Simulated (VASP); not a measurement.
## HfSnO4: single point with PBE

The system is HfSnO4.

```
Hf Sn O
1.0
     4.86756    0.00000    0.01860
     0.00000    3.22738    0.00000
     0.01890    0.00000    4.86835
Hf Sn O
1 1 4
Cartesian
  0.0000 0.0000 0.0000
  2.4432 1.6137 2.4435
  1.4934 0.0000 1.4940
  3.9248 1.6137 0.9609
  0.9616 1.6137 3.9261
  3.3931 0.0000 3.3929
```

| Quantity | Value |
| --- | --- |
| Program | VASP 6.6.1 |
| Task | single point |
| Functional | PBE |
| Potentials or basis | VASP PAW PBE potentials, release 64 (Hf_pv, Sn_d, O) |
| Cutoff | 520 eV |
| k mesh | 4 × 6 × 4 |
| Occupations | gaussian, width 0.1 eV |
| Spin | no spin polarisation |
| Dipole correction | no |
| Further INCAR settings | ALGO = Normal; EDIFF = 1e-07; NBANDS = 33 |

The pressure is -1.1 GPa. The largest force is 0.225 eV/Å and the band gap on the k mesh is 2.14 eV.

Forces on the atoms (eV/Å):
```
Hf   0.000  0.000  0.000
Sn   0.000  0.000  0.000
O   -0.136  0.000 -0.135
O    0.159  0.000 -0.158
O   -0.159  0.000  0.158
O    0.136  0.000  0.135
```

Stress tensor (GPa, compression positive):
```
-1.05  0.00 -0.21
 0.00 -1.27  0.00
-0.21  0.00 -1.06
```

Levels at points of the mesh, in eV from the valence-band top:
```tsv
k point	band 21	band 22	band 23	band 24	band 25	band 26	band 27	band 28
(0.00, 0.00, 0.00)	-1.01	-0.68	-0.64	0.00	2.14	4.36	5.95	6.32
(0.50, 0.00, 0.00)	-1.33	-1.00	-0.79	-0.55	4.26	4.28	5.61	5.64
(0.00, 0.50, 0.00)	-1.96	-1.54	-1.02	-0.77	5.42	5.64	5.80	5.81
(0.50, 0.50, 0.00)	-1.39	-1.33	-1.04	-0.90	4.41	5.01	6.20	6.76
(0.00, 0.00, 0.50)	-1.33	-1.00	-0.79	-0.55	4.26	4.28	5.61	5.64
(0.50, 0.00, 0.50)	-1.52	-1.28	-1.21	-0.85	2.84	4.76	5.98	6.45
(0.00, 0.50, 0.50)	-1.39	-1.33	-1.04	-0.90	4.41	5.01	6.20	6.77
(0.50, 0.50, 0.50)	-1.00	-1.00	-0.83	-0.48	4.98	5.09	5.19	6.22
```

It took 120 s on 1 thread of AMD EPYC 9755 128-Core Processor, with other jobs on the host, peak memory 0.2 GiB.

Caveat: spin-orbit coupling is left out, which moves the levels of the heavy elements.
